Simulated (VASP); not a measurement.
Here is a VASP 6.6.1 calculation.

INCAR

```
SYSTEM = RbHN2
PREC = Accurate
ENCUT = 600
EDIFF = 1E-6
ISMEAR = 0
SIGMA = 0.005
LREAL = .False.
LASPH = .True.
NELM = 120
ALGO = Normal
ISIF = 2
LWAVE = .False.
LCHARG = .False.
GGA = PE
NBANDS = 18
GGA_COMPAT = .False.
```

The input KPOINTS:

```
Automatic mesh
0
Gamma
  6 6 6
  0 0 0
```

Contents of POSCAR:

```
RbHN2
1.0
    1.7190090000      2.9774110000      0.0000000000
   -1.7190090000      2.9774110000      0.0000000000
   -1.7190090000      0.9924670000      5.6822520000
N H Rb
2 1 1
Direct
    0.2361000000      0.5278000000      0.7083000000
    0.7639000000      0.4722000000      0.2917000000
    0.5000000000      0.0000000000      0.5000000000
    0.0000000000      0.0000000000      0.0000000000
```

Potentials or basis: VASP PAW PBE potentials, release 64 (N, H, Rb_sv).

Command:

```bash
$ cat potpaw_PBE.64/N/POTCAR potpaw_PBE.64/H/POTCAR potpaw_PBE.64/Rb_sv/POTCAR > POTCAR
$ mpirun -np 1 vasp_std > vasp.out
```

What does it give for the pressure?

-1.6 GPa.

What does it give for the band gap on the k mesh?

Zero (bands 10 and 11 overlap by 0.50 eV).

Estimate the largest force.

2.277 eV/Å.

Stress tensor (GPa, compression positive):
```
 1.04  0.00  0.00
 0.00  1.04  0.00
 0.00  0.00 -6.86
```

Caveat: the stress differs along the axes, from -7 to 1 GPa; forces of over 1 eV/Å act on the atoms, so gaps and moduli don't describe the material at rest.

Timing: the PBE single point behind this (4 atoms in its input) needed 30 s of wall time on one MPI rank of Intel Xeon (Emerald Rapids). The host was shared, so the time is rough.
